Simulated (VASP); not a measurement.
Crystal: SrHfO.

```
CELL_PARAMETERS angstrom
4.19252 0.00000 0.00000
-2.09626 3.63083 0.00000
0.00000 0.00000 4.29417
ATOMIC_POSITIONS crystal
Sr 0.33333 0.66667 0.50000
Hf 0.00000 0.00000 0.00000
O 0.66667 0.33333 0.50000
```

The cell was generated, and may not be a known phase.

* Program: VASP 6.6.1
* Task: relaxation of cell and atoms
* Functional: PBE
* Potentials or basis: VASP PAW PBE potentials, release 64 (Sr_sv, Hf_pv, O)
* Cutoff: 600 eV
* k mesh: 12 × 12 × 12
* Occupations: gaussian, width 0.1 eV
* Spin: no spin polarisation

At the start: pressure 3.0 GPa; volume 21.79 Å³/atom.

**Question.** How do energy, volume and symmetry change on relaxing?

**Answer.** Over 10 steps the energy falls by 289.5 meV/atom and the volume is 25.77 Å³/atom (+18.3 %); space group P-6m2 (No. 187, to 0.1 Å) before and after.

The path:
| step | energy change (eV) | largest force (eV/Å) | pressure (GPa) | volume (Å³) |
| --- | --- | --- | --- | --- |
| 1 | 0.0000 | 0.0000 | 2.97 | 65.37 |
| 2 | -0.1430 | 0.0000 | 0.58 | 69.21 |
| 3 | -0.3360 | 0.0000 | -4.69 | 81.02 |
| 4 | -0.4052 | 0.0000 | -4.78 | 81.62 |
| 5 | -0.5929 | 0.0000 | -4.91 | 83.21 |
| 6 | -0.7534 | 0.0000 | -4.28 | 85.38 |
| 7 | -0.7502 | 0.0000 | -4.60 | 84.91 |
| 8 | -0.8275 | 0.0000 | -2.88 | 81.66 |
| 9 | -0.8678 | 0.0000 | -0.40 | 77.88 |
| 10 | -0.8685 | 0.0000 | 0.03 | 77.32 |

Final structure:
```cif
data_structure
_symmetry_space_group_name_H-M 'P 1'
_symmetry_Int_Tables_number 1
_cell_length_a 3.8819
_cell_length_b 3.8819
_cell_length_c 5.9249
_cell_angle_alpha 90.000
_cell_angle_beta 90.000
_cell_angle_gamma 120.000
_cell_volume 77.32
loop_
_atom_site_label
_atom_site_type_symbol
_atom_site_fract_x
_atom_site_fract_y
_atom_site_fract_z
_atom_site_occupancy
Sr1 Sr 0.33333 0.66667 0.50000 1
Hf1 Hf 0.00000 0.00000 0.00000 1
O1 O 0.66667 0.33333 0.50000 1
```

Caveat: the volume moved by over 15 % at a fixed basis, so the end points are rough.

The PBE cell relaxation behind this (3 atoms in its input) took 16 min (wall time) on one MPI rank of AMD EPYC 9R45 (Zen 5). The command was `mpirun -np 1 vasp_std > vasp.out`. The host was shared with other jobs.
